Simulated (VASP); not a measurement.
Input of a VASP 6.6.1 run:

INCAR

```
SYSTEM = Zr3O
PREC     = Accurate       ! precision mode
ENCUT    = 520            ! plane-wave cutoff, eV
EDIFF    = 1E-6           ! SCF threshold, eV
ISMEAR   = 0              ! smearing method
SIGMA    = 0.15           ! smearing width, eV
LREAL    = .FALSE.        ! projectors in reciprocal space
LASPH    = .TRUE.         ! aspherical terms in the spheres
NELM     = 100            ! most SCF steps
ALGO     = Normal         ! electronic algorithm
ISIF     = 2              ! what is computed and relaxed
LWAVE    = .FALSE.        ! write WAVECAR
LCHARG   = .FALSE.        ! write CHGCAR
GGA      = PS             ! functional
NBANDS   = 52             ! bands
```

KPOINTS

```
Automatic mesh
0
G
  9 9 8
  0 0 0
```

POSCAR

```
Zr3O
1.0
    5.4682318713      0.0000000000      0.0000000000
   -2.7341159356      4.7356277143      0.0000000000
    0.0000000000      0.0000000000      5.3769123990
Zr O
6 2
Direct
    0.3327567562      0.0000000000      0.0000000000
    0.3327567562      0.3327567562      0.5000000000
    0.0000000000      0.3327567562      0.0000000000
    0.6672432438      0.0000000000      0.5000000000
    0.6672432438      0.6672432438      0.0000000000
    0.0000000000      0.6672432438      0.5000000000
    0.3333333333      0.6666666667      0.2500000000
    0.6666666667      0.3333333333      0.7500000000
```

Potentials or basis: VASP PAW PBE potentials, release 64 (Zr_sv, O).

The run is started by

```console
$ cat potpaw_PBE.64/Zr_sv/POTCAR potpaw_PBE.64/O/POTCAR > POTCAR
$ mpirun -np 1 vasp_std > vasp.out
```

Task: What does it give for the pressure?

Result: -0.5 GPa.

Task: Estimate the band gap on the k mesh.

Result: Zero (bands 42 and 43 overlap by 0.35 eV).

Task: What does it give for the largest force?

Result: 0.520 eV/Å.

Stress tensor (GPa, compression positive):
```
 2.05  0.00  0.00
 0.00  2.05  0.00
 0.00  0.00 -5.62
```

Caveat: the stress differs along the axes, from -6 to 2 GPa; the PAW data sets were made with another functional, which shifts forces and pressure a little.

The PBEsol single point behind this (8 atoms in its input) took 3.1 min of wall time on one MPI rank of Intel Xeon 6975P-C (Granite Rapids). The host was shared with other jobs, which can slow a run.
